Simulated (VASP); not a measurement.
# VSi (wurtzite type) (P6_3mc) in VASP: relaxation of cell and atoms with LDA

Aim: the relaxation of cell and atoms of VSi (wurtzite type) with LDA.

All numbers are computed with VASP 6.6.1; they aren't measurements. Logs are shortened: lines on timing, memory, paths and dates and some standing lists are left out, and cuts for length are marked.

## (1) The cell of the first run

It takes space group P6_3mc (No. 186, hexagonal). The conventional cell has a = 3.335 Å, b = 3.335 Å, c = 5.436 Å, α = 90.00°, β = 90.00°, γ = 120.00°. V (site symmetry 3m) has 4 Si at 2.04 Å within 2.7 Å. Within 2.7 Å of Si (site symmetry 3m) lie 4 V at 2.04 Å.

## (2) Relaxation of cell and atoms, LDA, target pressure 39 GPa, at which the enthalpy is minimised

Contents of INCAR:

```
SYSTEM = VSi
ALGO = Normal
EDIFF = 1E-7
EDIFFG = -0.005
ENCUT = 600
IBRION = 2
ISIF = 3
ISMEAR = -1
LASPH = .True.
LCHARG = .False.
LREAL = .False.
LWAVE = .False.
NELM = 60
NSW = 60
PREC = Accurate
PSTRESS = 390.0
SIGMA = 0.1
```

Contents of KPOINTS:

```
k-points
0
Gamma
  10 10 5
  0 0 0
```

Contents of POSCAR:

```
VSi
1.0
    3.3351957921      0.0000000000      0.0000000000
   -1.6675978961      2.8883642826      0.0000000000
    0.0000000000      0.0000000000      5.4363691412
V Si
2 2
Direct
    0.3333333333      0.6666666667      0.0000000000
    0.6666666667      0.3333333333      0.5000000000
    0.3333333333      0.6666666667      0.3760000000
    0.6666666667      0.3333333333      0.8760000000
```

Potentials or basis: VASP PAW LDA potentials, release 64 (V_sv, Si).

The run is started by

```bash
$ cat potpaw_LDA.64/V_sv/POTCAR potpaw_LDA.64/Si/POTCAR > POTCAR
$ mpirun -np 1 vasp_std > vasp.out
```

OUTCAR:

```text
SYSTEM = VSi
   EDIFF = 1E-7
   EDIFFG = -0.005
   ENCUT = 600
   IBRION = 2
   ISIF = 3
   ISMEAR = -1
   LASPH = .True.
   LREAL = .False.
   NELM = 60
   NSW = 60
   PREC = Accurate
   PSTRESS = 390.0

 ion  position               nearest neighbor table
   1  0.333  0.667  0.000-   4 2.04   4 2.04   4 2.04   3 2.04
   2  0.667  0.333  0.500-   3 2.04   3 2.04   3 2.04   4 2.04
   3  0.333  0.667  0.376-   2 2.04   2 2.04   2 2.04   1 2.04
   4  0.667  0.333  0.876-   1 2.04   1 2.04   1 2.04   2 2.04

  LATTYP: Found a hexagonal cell.
 ALAT       =     3.3351957921
 C/A-ratio  =     1.6300000000

  Lattice vectors:

 A1 = (   3.3351957921,   0.0000000000,   0.0000000000)
 A2 = (  -1.6675978961,   2.8883642826,   0.0000000000)
 A3 = (   0.0000000000,   0.0000000000,   5.4363691412)

Analysis of symmetry for initial positions (statically):
=====================================================================
 Subroutine PRICEL returns:
 Original cell was already a primitive cell.

 Routine SETGRP: Setting up the symmetry group for a
 hexagonal supercell.

 Subroutine GETGRP returns: Found 12 space group operations
 (whereof  6 operations were pure point group operations)
 out of a pool of 24 trial point group operations.

The static configuration has the point symmetry C_3v.
 The point group associated with its full space group is C_6v.

Analysis of symmetry for dynamics (positions and initial velocities):
=====================================================================
 Subroutine PRICEL returns:
 Original cell was already a primitive cell.

 Routine SETGRP: Setting up the symmetry group for a
 hexagonal supercell.

 Subroutine GETGRP returns: Found 12 space group operations
 (whereof  6 operations were pure point group operations)
 out of a pool of 24 trial point group operations.

The dynamic configuration has the point symmetry C_3v.
 The point group associated with its full space group is C_6v.

 Subroutine INISYM returns: Found 12 space group operations
 (whereof  6 operations are pure point group operations),
 and found     1 'primitive' translations

----------------------------------------------------------------------------------------

                                     Primitive cell

  volume of cell :      52.3700

  direct lattice vectors                    reciprocal lattice vectors
     3.335195792  0.000000000  0.000000000     0.299832472  0.173108359  0.000000000
    -1.667597896  2.888364283  0.000000000     0.000000000  0.346216717  0.000000000
     0.000000000  0.000000000  5.436369141     0.000000000  0.000000000  0.183946302

  length of vectors
     3.335195792  3.335195792  5.436369141     0.346216717  0.346216717  0.183946302

  position of ions in fractional coordinates (direct lattice)
     0.333333333  0.666666667  0.000000000
     0.666666667  0.333333333  0.500000000
     0.333333333  0.666666667  0.376000000
     0.666666667  0.333333333  0.876000000

  ion indices of the primitive-cell ions
   primitive index   ion index
                 1           1
                 2           2
                 3           3
                 4           4

----------------------------------------------------------------------------------------

 KPOINTS: k-points

Automatic generation of k-mesh.
 Grid dimensions read from file:
 generate k-points for:   10   10    5

 Generating k-lattice:

  Cartesian coordinates                     Fractional coordinates (reciprocal lattice)
     0.029983247  0.017310836  0.000000000     0.100000000  0.000000000  0.000000000
     0.000000000  0.034621672  0.000000000     0.000000000  0.100000000  0.000000000
     0.000000000  0.000000000  0.036789260     0.000000000  0.000000000  0.200000000

  Length of vectors
     0.034621672  0.034621672  0.036789260

  Shift w.r.t. Gamma in fractional coordinates (k-lattice)
     0.000000000  0.000000000  0.000000000

 Subroutine IBZKPT returns following result:
 ===========================================

 Found     42 irreducible k-points:

 Following reciprocal coordinates:
            Coordinates               Weight
  0.000000  0.000000  0.000000      1.000000
  0.100000  0.000000  0.000000      6.000000
  0.200000  0.000000  0.000000      6.000000
  0.300000  0.000000  0.000000      6.000000
  0.400000  0.000000  0.000000      6.000000
  0.500000  0.000000  0.000000      3.000000
[... 16 lines left out ...]
  0.300000  0.100000  0.200000     24.000000
  0.400000  0.100000  0.200000     24.000000
 [... further k-points ...]
   k-points           NKPTS =     42   k-points in BZ     NKDIM =     42   number of bands    NBANDS=     21
   number of dos      NEDOS =    301   number of ions     NIONS =      4
   total plane-waves  NPLWV =  37632
   dimension x,y,z NGX =    28 NGY =   28 NGZ =   48
   dimension x,y,z NGXF=    56 NGYF=   56 NGZF=   96
   ions per type =               2   2
   NGX,Y,Z   is equivalent  to a cutoff of  13.96, 13.96, 14.68 a.u.
   NGXF,Y,Z  is equivalent  to a cutoff of  27.91, 27.91, 29.36 a.u.
 SYSTEM =  VSi
   PREC   = accura    normal or accurate (medium, high low for compatibility)
   ISTART =      0    job   : 0-new  1-cont  2-samecut
   ICHARG =      2    charge: 1-file 2-atom 10-const
   ISPIN  =      1    spin polarized calculation?
   LNONCOLLINEAR =      F non collinear calculations
   LSORBIT =      F    spin-orbit coupling
   LASPH  =      T    aspherical Exc in radial PAW
   ENCUT  =  600.0 eV  44.10 Ry    6.64 a.u.   6.66  6.66 10.86*2*pi/ulx,y,z
   NELM   =     60;   NELMIN=  2; NELMDL= -5     # of ELM steps
   EDIFF  = 0.1E-06   stopping-criterion for ELM
   LREAL  =      F    real-space projection
   EDIFFG = -.5E-02   stopping-criterion for IOM
   NSW    =     60    number of steps for IOM
   IBRION =      2    ionic relax: 0-MD 1-quasi-New 2-CG
   NFREE  =      1    steps in history (QN), initial steepest desc. (CG)
   ISIF   =      3    stress and relaxation
   ISYM   =      2    0-nonsym 1-usesym 2-fastsym
   POTIM  = 0.5000    time-step for ionic-motion
   TEBEG  =    0.0;   TEEND  =   0.0 temperature during run
   PSTRESS=  390.0 pullay stress
   NELECT =      34.0000    total number of electrons
   NUPDOWN=      -1.0000    fix difference up-down
   EMIN   =  10.00;   EMAX   =-10.00  energy-range for DOS
   EFERMI =   0.00;   METHOD = LEGACY
   ISMEAR =    -1;   SIGMA  =   0.10  broadening in eV -4-tet -1-fermi 0-gaus
   EFERMI_NEDOS =   21; number of points for ismear=-14 and -15
   IALGO  =     38    algorithm
   IMIX   =      4    mixing-type and parameters
     AMIX     =   0.40;   BMIX     =  1.00
     AMIX_MAG =   1.60;   BMIX_MAG =  1.00
  volume/ion in A,a.u.               =      13.09        88.35
  Fermi-wavevector in a.u.,A,eV,Ry     =   1.417557  2.678793 27.340452  2.009467
  Thomas-Fermi vector in A             =   2.538774
   LORBIT       =      0    0 simple, 1 ext, 2 COOP (PROOUT), +10 PAW based schemes
   GGA     = CA    functional components
   LHFCALC =     F    Hartree Fock is set to
   AEXX    =    0.0000 exact exchange contribution
   IVDW    =     0    specifies the selected vdW correction
   LEPSILON=     F    determine dielectric tensor
   LRPA    =     F    only Hartree local field effects (RPA)
 conjugate gradient relaxation of ions
 non-spin polarized calculation
  energy-cutoff  :      600.00
  volume of cell :       52.37
 maximum number of plane-waves:      1768
 NGX is ok and might be reduce to    28

--------------------------------------- Ionic step        1  -------------------------------------------

 number of electron      33.9999992 magnetization

 Free energy of the ion-electron system (eV)
  ---------------------------------------------------
  ext. energy  EPLUGINS =         0.00000000
  ---------------------------------------------------
  free energy    TOTEN  =       -23.25690465 eV

  energy without entropy =      -23.13612121  energy(sigma->0) =      -23.19651293

------------------------ aborting loop because EDIFF is reached ----------------------------------------

  FORCE on cell =-STRESS in cart. coord.  units (eV):
  Direction    XX          YY          ZZ          XY          YZ          ZX
  --------------------------------------------------------------------------------------
  -------------------------------------------------------------------------------------
  Total       24.3587545     24.3587545     20.6761275     -0.0000000      0.0000000      0.0000000
  in kB      745.2181475    745.2181475    632.5539111     -0.0000000      0.0000000      0.0000000
  external PRESSURE =     317.6634020 kB  Pullay stress =     390.0000000 kB
[... 99 lines left out ...]
  FREE ENERGIE OF THE ION-ELECTRON SYSTEM (eV)
  ---------------------------------------------------
  free  energy   TOTEN  =       -25.9112623263 eV

  energy  without entropy=      -25.7795731260  energy(sigma->0) =      -25.84541773

  enthalpy is  TOTEN    =       -11.2188703319 eV   P V=       14.6923919944

[... ionic steps 4 to 30 ...]

--------------------------------------- Ionic step       31  -------------------------------------------

 number of electron      34.0000005 magnetization

------------------------ aborting loop because EDIFF is reached ----------------------------------------

  FORCE on cell =-STRESS in cart. coord.  units (eV):
  Direction    XX          YY          ZZ          XY          YZ          ZX
  --------------------------------------------------------------------------------------
  -------------------------------------------------------------------------------------
  Total       13.3176285     13.3176285     13.3191853     -0.0000000      0.0000000      0.0000000
  in kB      389.2597854    389.2597855    389.3052884     -0.0000000      0.0000000      0.0000000
  external PRESSURE =      -0.7250469 kB  Pullay stress =     390.0000000 kB
[... 65 lines left out ...]
  enthalpy is  TOTEN    =       -16.0846560622 eV   P V=       13.3379131975

--------------------------------------- Ionic step       33  -------------------------------------------

 number of electron      34.0000005 magnetization

 Free energy of the ion-electron system (eV)
  ---------------------------------------------------
  ext. energy  EPLUGINS =         0.00000000
  ---------------------------------------------------
  free energy    TOTEN  =       -29.42463165 eV

  energy without entropy =      -29.31331128  energy(sigma->0) =      -29.36897147

 E-fermi :   9.2478     XC(G=0): -11.9447

 val. band max:        9.2438891707   @ k =   0.3000   0.1000   0.2000
 cond. band min:       9.2557656236   @ k =   0.2000   0.0000   0.2000
 fundamental gap:      0.0118764530
 Fermi energy:         9.2478036998

 k-point     1 :       0.0000    0.0000    0.0000
  band No.  band energies     occupation
      1     -53.5729      2.00000
      2     -53.5331      2.00000
      3     -28.0567      2.00000
      4     -28.0567      2.00000
      5     -27.9713      2.00000
      6     -27.9713      2.00000
[... 550 lines left out ...]
      5     -28.0321      2.00000
      6     -27.9751      2.00000
[... 13 lines left out ...]
     20      10.2329      0.00011
     21      11.6593      0.00000

 [... further k-points ...]
[... 5 lines left out ...]
  --------------------------------------------------------------------------------------
  -------------------------------------------------------------------------------------
  Total       13.3408692     13.3408692     13.3444472     -0.0000000     -0.0000000      0.0000000
  in kB      390.0261567    390.0261568    390.1307590     -0.0000000     -0.0000000      0.0000000
  external PRESSURE =       0.0610241 kB  Pullay stress =     390.0000000 kB
[... 19 lines left out ...]
  FREE ENERGIE OF THE ION-ELECTRON SYSTEM (eV)
  ---------------------------------------------------
  free  energy   TOTEN  =       -29.4246316514 eV

  energy  without entropy=      -29.3133112830  energy(sigma->0) =      -29.36897147

  enthalpy is  TOTEN    =       -16.0846571054 eV   P V=       13.3399745460

 reached required accuracy - stopping structural energy minimisation
```

It took 15 min on 1 thread of Intel Xeon 8481C, shared host; peak memory 0.2 GiB.

What came out:

```yaml
Free_energy: -29.4246 eV
Relaxed_volume: 13.70 Å³/atom
Relaxed_cell: a = 3.808 Å, b = 3.808 Å, c = 4.365 Å, α = 90.00°, β = 90.00°, γ = 120.00°
Space_group_after_relaxing_to_0.1_Å: P6_3/mmc (No. 194)
Energy_change_on_relaxing_the_run_minimises_the_enthalpy: -1541.9 meV/atom
Ionic_steps: 33
Pressure_after_relaxing: 39.0 GPa
Band_gap_on_the_k_mesh: zero (bands 17 and 18 overlap by 1.10 eV)
```

Step by step:
| step | energy change (eV) | largest force (eV/Å) | pressure (GPa) | volume (Å³) |
| --- | --- | --- | --- | --- |
| 1 | 0.0000 | 0.4647 | 70.77 | 52.37 |
| 2 | -4.3391 | 0.6125 | 4.32 | 74.57 |
| 3 | -2.6544 | 0.6420 | 36.02 | 60.36 |
| 4 | -2.5416 | 0.6360 | 37.64 | 59.88 |
| 5 | -2.8381 | 1.3602 | 35.99 | 60.01 |
| 6 | -4.3688 | 3.7975 | 29.30 | 59.89 |
| 7 | -4.7534 | 2.7376 | 42.05 | 57.14 |
| 8 | -5.3480 | 6.1120 | 28.76 | 59.13 |
| 9 | -5.6578 | 5.8576 | 31.87 | 58.28 |
| 10 | -5.5970 | 5.5983 | 33.26 | 58.08 |
| 11 | -5.6065 | 5.5011 | 33.27 | 58.08 |
| 12 | -5.6272 | 5.1990 | 33.34 | 58.09 |
| 13 | -5.6315 | 4.5435 | 33.66 | 58.11 |
| 14 | -5.6351 | 4.8685 | 33.48 | 58.10 |
| 15 | -5.6546 | 4.8141 | 33.41 | 58.09 |
| 16 | -5.7117 | 4.6533 | 33.19 | 58.06 |
| 17 | -5.8199 | 4.3398 | 32.77 | 58.00 |
| 18 | -6.0127 | 3.7449 | 32.02 | 57.87 |
| 19 | -6.3098 | 2.6756 | 30.93 | 57.61 |
| 20 | -6.5877 | 0.9628 | 30.21 | 57.06 |
| 21 | -6.1325 | 1.1232 | 34.02 | 55.80 |
| 22 | -6.5523 | 0.0863 | 30.94 | 56.59 |
| 23 | -6.5684 | 0.0247 | 30.77 | 56.65 |
| 24 | -6.4950 | 0.0008 | 32.36 | 56.28 |
| 25 | -6.2546 | 0.0754 | 37.22 | 55.17 |
| 26 | -6.1644 | 0.1034 | 39.01 | 54.79 |
| 27 | -6.1733 | 0.1006 | 38.81 | 54.83 |
| 28 | -6.1736 | 0.0711 | 38.84 | 54.83 |
| 29 | -6.1738 | 0.0023 | 38.88 | 54.83 |
| 30 | -6.1738 | 0.0000 | 38.88 | 54.83 |
| 31 | -6.1707 | 0.0004 | 38.93 | 54.81 |
| 32 | -6.1657 | 0.0011 | 39.05 | 54.79 |
| 33 | -6.1677 | 0.0008 | 39.01 | 54.80 |

Final structure:
```
CELL_PARAMETERS angstrom
3.80755 0.00000 0.00000
-1.90377 3.29744 0.00000
0.00000 0.00000 4.36495
ATOMIC_POSITIONS crystal
V 0.33333 0.66667 0.93800
V 0.66667 0.33333 0.43800
Si 0.33333 0.66667 0.43800
Si 0.66667 0.33333 0.93800
```

Caveat: the cell is relaxed towards a set pressure, so the run minimises the enthalpy, not the energy; a cell axis changed by over 15 % at a fixed basis, so the end point is rough.
